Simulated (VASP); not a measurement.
# Co14NiW5 in VASP: notebook

Co14NiW5 is run at these levels: PBE; tasks: single point.

Everything below comes from runs of VASP 6.6.1. Logs are shortened: lines on timing, memory, paths and dates and some standing lists are left out, and cuts for length are marked.

### 1 The cell of the first run

The cell holds a disordered packing, 20 atoms: a = 6.412 Å, b = 6.156 Å, c = 6.644 Å, α = 89.00°, β = 94.63°, γ = 91.19°.

### 2 Single point, PBE

INCAR

```
SYSTEM = Co14NiW5
  PREC = Accurate
  ENCUT = 400
  EDIFF = 1E-6
  ISMEAR = -1
  SIGMA = 0.05
  LREAL = Auto
  LASPH = .True.
  NELM = 120
  ALGO = Normal
  ISIF = 2
  LWAVE = .False.
  LCHARG = .False.
  GGA = PE
  ISYM = -1
  NBANDS = 119
  GGA_COMPAT = .False.
```

KPOINTS

```
explicit points
1
Reciprocal
  0.25000000   0.25000000   0.25000000 1
```

POSCAR

```
Co14NiW5
1.0
    6.4067140000     -0.0639040000     -0.2633820000
   -0.0639040000      6.1558140000      0.0545630000
   -0.2633820000      0.0545630000      6.6380590000
Co W Ni
14 5 1
Direct
    0.7585324149      0.9163614676      0.5219380174
    0.4588086446      0.2230758084      0.6693826091
    0.2447234945      0.5156100832      0.7910862995
    0.3055196481      0.3319577330      0.2946844501
    0.4621243076      0.6094940278      0.5193945100
    0.5397691542      0.0489781786      0.1481562732
    0.3144141790      0.7028949674      0.1553368202
    0.8063008507      0.1390328574      0.8597481705
    0.9906414504      0.4764400343      0.0656803636
    0.5543476161      0.4102345356      1.0247701259
    0.3093354764      0.9486056750      0.4561823908
    0.7154700881      0.6984094930      0.2064304679
    0.8114265159      0.5263878718      0.7172180659
    0.2241540456      0.1729357750      0.9459134434
    0.0654552678      0.6241676137      0.4403921812
    0.0343401307      0.8370556597      0.8216286273
    0.5486632481      0.8327303059      0.8387350519
    0.9701711235      1.0002694738      0.2016565245
    0.7037405268      0.3184536291      0.4026084737
    0.0508599852      0.2069359353      0.5674546670
```

Potentials or basis: VASP PAW PBE potentials, release 64 (Co, W_sv, Ni).

Launch:

```
> cat potpaw_PBE.64/Co/POTCAR potpaw_PBE.64/W_sv/POTCAR potpaw_PBE.64/Ni/POTCAR > POTCAR
> mpirun -np 1 vasp_std > vasp.out
```

OUTCAR:

```text
SYSTEM = Co14NiW5
   PREC = Accurate
   ENCUT = 400
   EDIFF = 1E-6
   ISMEAR = -1
   LREAL = Auto
   LASPH = .True.
   NELM = 120
   ISIF = 2
   GGA = PE
   ISYM = -1

 ion  position               nearest neighbor table
   1  0.759  0.916  0.522-  12 2.50  20 2.57  16 2.60  19 2.61  17 2.63   8 2.64   5 2.65  18 2.65
                            13 2.72  15 2.78   6 2.87  11 2.89   2 2.96
   2  0.459  0.223  0.669-  11 2.36   3 2.47  14 2.48  19 2.52   8 2.53   5 2.56  20 2.65  10 2.67
                             4 2.68  17 2.69  13 2.90   1 2.96
   3  0.245  0.516  0.791-  14 2.34   5 2.42  16 2.44   2 2.47  10 2.51   9 2.55  15 2.60  20 2.66
                             7 2.70  17 2.73  13 2.78
   4  0.306  0.332  0.295-   5 2.44   7 2.45  10 2.53  14 2.54  11 2.58   6 2.58   9 2.59  19 2.60
                            20 2.63  15 2.64   2 2.68  18 2.97
   5  0.462  0.609  0.519-  11 2.34   3 2.42   4 2.44  15 2.56  13 2.56  19 2.56   2 2.56  17 2.56
                             7 2.58   1 2.65  12 2.78
   6  0.540  0.049  0.148-  10 2.36  14 2.46  12 2.47  17 2.47  19 2.54   7 2.55   4 2.58  11 2.68
                             8 2.71  18 2.78   1 2.87
   7  0.314  0.703  0.155-   4 2.45   9 2.51  11 2.53   6 2.55  12 2.57   5 2.58  10 2.60  15 2.61
                             3 2.70  17 2.78  16 2.86  18 2.94
   8  0.806  0.139  0.860-  16 2.42  17 2.48   2 2.53  13 2.55  18 2.56  20 2.62   1 2.64  10 2.66
                            14 2.70   9 2.71   6 2.71  19 3.24
   9  0.991  0.476  0.066-  12 2.50   7 2.51  13 2.52   3 2.55   4 2.59  14 2.59  15 2.67   8 2.71
                            16 2.75  10 2.81  18 3.06  19 3.14
  10  0.554  0.410  0.025-  12 2.34   6 2.36   3 2.51   4 2.53  14 2.57   7 2.60   8 2.66   2 2.67
                            19 2.67  13 2.80   9 2.81  17 2.86
  11  0.309  0.949  0.456-   5 2.34   2 2.36  20 2.48  15 2.51   7 2.53   4 2.58  18 2.67   6 2.68
                             1 2.89  17 2.95  16 3.17
  12  0.715  0.698  0.206-  10 2.34  18 2.45   6 2.47   1 2.50   9 2.50   7 2.57  19 2.66  15 2.67
                            17 2.71   5 2.78
  13  0.811  0.526  0.717-  16 2.44  19 2.51   9 2.52   8 2.55   5 2.56  15 2.61   1 2.72  17 2.73
                            20 2.77   3 2.78  10 2.80   2 2.90
  14  0.224  0.173  0.946-   3 2.34   6 2.46   2 2.48  16 2.50   4 2.54  10 2.57   9 2.59  18 2.64
                            20 2.67   8 2.70  17 3.11
  15  0.065  0.624  0.440-  11 2.51   5 2.56   3 2.60   7 2.61  13 2.61   4 2.64  12 2.67   9 2.67
                            20 2.69   1 2.78  18 2.83  16 2.89  19 2.95
  16  0.034  0.837  0.822-   8 2.42   3 2.44  13 2.44  14 2.50   1 2.60   9 2.75  18 2.80  20 2.82
                             7 2.86  15 2.89  17 3.13  11 3.17  17 3.29
  17  0.549  0.833  0.839-   6 2.47   8 2.48   5 2.56   1 2.63   2 2.69  12 2.71  13 2.73   3 2.73
                             7 2.78  10 2.86  11 2.95  14 3.11  16 3.13  16 3.29
  18  0.970  0.000  0.202-  12 2.45   8 2.56  14 2.64   1 2.65  11 2.67  20 2.77   6 2.78  16 2.80
                            15 2.83   7 2.94   4 2.97  19 3.02   9 3.06
  19  0.704  0.318  0.403-  20 2.50  13 2.51   2 2.52   6 2.54   5 2.56   4 2.60   1 2.61  12 2.66
                            10 2.67  15 2.95  18 3.02   9 3.14   8 3.24
  20  0.051  0.207  0.567-  11 2.48  19 2.50   1 2.57   8 2.62   4 2.63   2 2.65   3 2.66  14 2.67
                            15 2.69  13 2.77  18 2.77  16 2.82

IMPORTANT INFORMATION: All symmetrisations will be switched off!
NOSYMM: (Re-)initialisation of all symmetry stuff for point group C_1.

----------------------------------------------------------------------------------------

                                     Primitive cell

  volume of cell :     261.3240

  direct lattice vectors                    reciprocal lattice vectors
     6.406714000 -0.063904000 -0.263382000     0.156356410  0.001568274  0.006190950
    -0.063904000  6.155814000  0.054563000     0.001568274  0.162475619 -0.001273279
    -0.263382000  0.054563000  6.638059000     0.006190950 -0.001273279  0.150902554

  length of vectors
     6.412444002  6.156387483  6.643506189     0.156486787  0.162488177  0.151034864

  position of ions in fractional coordinates (direct lattice)
     0.758532415  0.916361468  0.521938017
     0.458808645  0.223075808  0.669382609
     0.244723495  0.515610083  0.791086300
     0.305519648  0.331957733  0.294684450
     0.462124308  0.609494028  0.519394510
     0.539769154  0.048978179  0.148156273
[... 12 lines left out ...]
     0.703740527  0.318453629  0.402608474
     0.050859985  0.206935935  0.567454667

  ion indices of the primitive-cell ions
   primitive index   ion index
                 1           1
                 2           2
                 3           3
                 4           4
                 5           5
                 6           6
[... 12 lines left out ...]
                19          19
                20          20

----------------------------------------------------------------------------------------

 KPOINTS: explicit points

Read explicit list of k-points.

 Found      1 k-points:

 Following reciprocal coordinates:
            Coordinates               Weight
  0.250000  0.250000  0.250000      1.000000
   k-points           NKPTS =      1   k-points in BZ     NKDIM =      1   number of bands    NBANDS=    119
   number of dos      NEDOS =    301   number of ions     NIONS =     20
   total plane-waves  NPLWV =  80640
   dimension x,y,z NGX =    42 NGY =   40 NGZ =   48
   dimension x,y,z NGXF=    84 NGYF=   80 NGZF=   96
   ions per type =              14   5   1
   NGX,Y,Z   is equivalent  to a cutoff of  10.89, 10.80, 12.01 a.u.
   NGXF,Y,Z  is equivalent  to a cutoff of  21.78, 21.60, 24.02 a.u.
 SYSTEM =  Co14NiW5
   PREC   = accura    normal or accurate (medium, high low for compatibility)
   ISTART =      0    job   : 0-new  1-cont  2-samecut
   ICHARG =      2    charge: 1-file 2-atom 10-const
   ISPIN  =      1    spin polarized calculation?
   LNONCOLLINEAR =      F non collinear calculations
   LSORBIT =      F    spin-orbit coupling
   LASPH  =      T    aspherical Exc in radial PAW
   ENCUT  =  400.0 eV  29.40 Ry    5.42 a.u.  10.46 10.04 10.83*2*pi/ulx,y,z
   NELM   =    120;   NELMIN=  2; NELMDL= -5     # of ELM steps
   EDIFF  = 0.1E-05   stopping-criterion for ELM
   LREAL  =      T    real-space projection
   EDIFFG = 0.1E-04   stopping-criterion for IOM
   NSW    =      0    number of steps for IOM
   IBRION =     -1    ionic relax: 0-MD 1-quasi-New 2-CG
   NFREE  =      0    steps in history (QN), initial steepest desc. (CG)
   ISIF   =      2    stress and relaxation
   ISYM   =     -1    0-nonsym 1-usesym 2-fastsym
   POTIM  = 0.5000    time-step for ionic-motion
   TEBEG  =    0.0;   TEEND  =   0.0 temperature during run
   PSTRESS=    0.0 pullay stress
   NELECT =     206.0000    total number of electrons
   NUPDOWN=      -1.0000    fix difference up-down
   EMIN   =  10.00;   EMAX   =-10.00  energy-range for DOS
   EFERMI =   0.00;   METHOD = LEGACY
   ISMEAR =    -1;   SIGMA  =   0.05  broadening in eV -4-tet -1-fermi 0-gaus
   EFERMI_NEDOS =   21; number of points for ismear=-14 and -15
   IALGO  =     38    algorithm
   IMIX   =      4    mixing-type and parameters
     AMIX     =   0.40;   BMIX     =  1.00
     AMIX_MAG =   1.60;   BMIX_MAG =  1.00
  volume/ion in A,a.u.               =      13.07        88.18
  Fermi-wavevector in a.u.,A,eV,Ry     =   1.512298  2.857830 31.117155  2.287046
  Thomas-Fermi vector in A             =   2.622241
   LORBIT       =      0    0 simple, 1 ext, 2 COOP (PROOUT), +10 PAW based schemes
   GGA     = PE    functional components
   LHFCALC =     F    Hartree Fock is set to
   AEXX    =    0.0000 exact exchange contribution
   IVDW    =     0    specifies the selected vdW correction
   LEPSILON=     F    determine dielectric tensor
   LRPA    =     F    only Hartree local field effects (RPA)
 non-spin polarized calculation
  energy-cutoff  :      400.00
  volume of cell :      261.32
 maximum number of plane-waves:      4761
 NGX is ok and might be reduce to    42
   NGX = 21   NGY = 21   NGZ = 21

 number of electron     206.0000026 magnetization

 Free energy of the ion-electron system (eV)
  ---------------------------------------------------
  ext. energy  EPLUGINS =         0.00000000
  ---------------------------------------------------
  free energy    TOTEN  =      -163.93848649 eV

  energy without entropy =     -163.69000439  energy(sigma->0) =     -163.81424544

 E-fermi :   9.3432     XC(G=0): -13.0148

 val. band max:        9.3129660105   @ k =   0.2500   0.2500   0.2500
 cond. band min:       9.3506270341   @ k =   0.2500   0.2500   0.2500
 fundamental gap:      0.0376610236
 Fermi energy:         9.3431830439

 k-point     1 :       0.2500    0.2500    0.2500
  band No.  band energies     occupation
      1     -65.0320      2.00000
      2     -64.9578      2.00000
      3     -64.8361      2.00000
      4     -64.8159      2.00000
      5     -64.7460      2.00000
      6     -29.2514      2.00000
[... 107 lines left out ...]
    114      10.1326      0.00000
    115      10.2461      0.00000
 [bands above 115 left out]

------------------------ aborting loop because EDIFF is reached ----------------------------------------

  FORCE on cell =-STRESS in cart. coord.  units (eV):
  Direction    XX          YY          ZZ          XY          YZ          ZX
  --------------------------------------------------------------------------------------
  -------------------------------------------------------------------------------------
  Total      -35.4586120    -21.9698309    -31.0425060      1.2638786      4.3430263      0.5158782
  in kB     -217.3967518   -134.6970341   -190.3216054      7.7488396     26.6270942      3.1628495
  external PRESSURE =    -180.8051305 kB  Pullay stress =       0.0000000 kB

 VOLUME and BASIS-vectors are now :
 -----------------------------------------------------------------------------
  energy-cutoff  :      400.00
  volume of cell :      261.32
      direct lattice vectors                 reciprocal lattice vectors
     6.406714000 -0.063904000 -0.263382000     0.156356410  0.001568274  0.006190950
    -0.063904000  6.155814000  0.054563000     0.001568274  0.162475619 -0.001273279
    -0.263382000  0.054563000  6.638059000     0.006190950 -0.001273279  0.150902554

 POSITION                                       TOTAL-FORCE (eV/Angst)
 -----------------------------------------------------------------------------------
      4.66367      5.62096      3.31487        -0.641236     -0.358376     -0.128169
      2.74890      1.38042      4.33473         0.369485      0.250469     -0.144459
      1.32657      3.20153      5.21495        -0.281891     -0.035283      0.359214
      1.85855      2.04003      1.89378        -0.338291     -0.858199      0.206185
      2.78495      3.75074      3.35931         1.350059      0.205366     -0.251029
      3.41599      0.27509      0.84398         0.502585     -0.723567      0.738940
[... 12 lines left out ...]
      4.38227      1.93734      2.50456        -0.627097      0.267296     -0.782679
      0.16316      1.30157      3.76469         0.403316     -0.199556      0.371973
 -----------------------------------------------------------------------------------
    total drift:                               -0.004998     -0.003639     -0.011451

  FREE ENERGIE OF THE ION-ELECTRON SYSTEM (eV)
  ---------------------------------------------------
  free  energy   TOTEN  =      -163.9384864910 eV

  energy  without entropy=     -163.6900043891  energy(sigma->0) =     -163.81424544
```

Run time: 3.1 min. Hardware: 1 thread of AMD EPYC 7R43 (Zen 3), shared host; peak memory 0.23 GiB.

What came out:

| Property | Result |
| --- | --- |
| Free energy | -163.9385 eV |
| Pressure | -18.1 GPa |
| Largest force | 1.388 eV/Å |

Forces in eV/Å, atoms in the order of the input:
```
Co  -0.641 -0.358 -0.128
Co   0.369  0.250 -0.144
Co  -0.282 -0.035  0.359
Co  -0.338 -0.858  0.206
Co   1.350  0.205 -0.251
Co   0.503 -0.724  0.739
Co   0.135 -0.001 -0.557
Co   0.111  0.930 -0.188
Co  -0.347 -0.300  0.446
Co   0.401  0.121 -0.465
Co  -0.014  0.321 -0.143
Co  -0.436  0.129  0.290
Co  -0.588 -0.061  0.189
Co  -0.150 -0.115  0.393
W   -0.209 -0.399 -0.442
W    0.624  0.155  0.192
W   -0.757 -0.560 -0.198
W    0.492  1.231  0.113
W   -0.627  0.267 -0.783
Ni   0.403 -0.200  0.372
```

Stress tensor (GPa, compression positive):
```
-21.74   0.77   0.32
  0.77 -13.47   2.66
  0.32   2.66 -19.03
```

Caveat: the atoms stand as in a frame of molecular dynamics; spin-orbit coupling is left out, which moves the levels of the heavy elements; the run has no spin polarisation.

(Continued in part 2 of 3.)
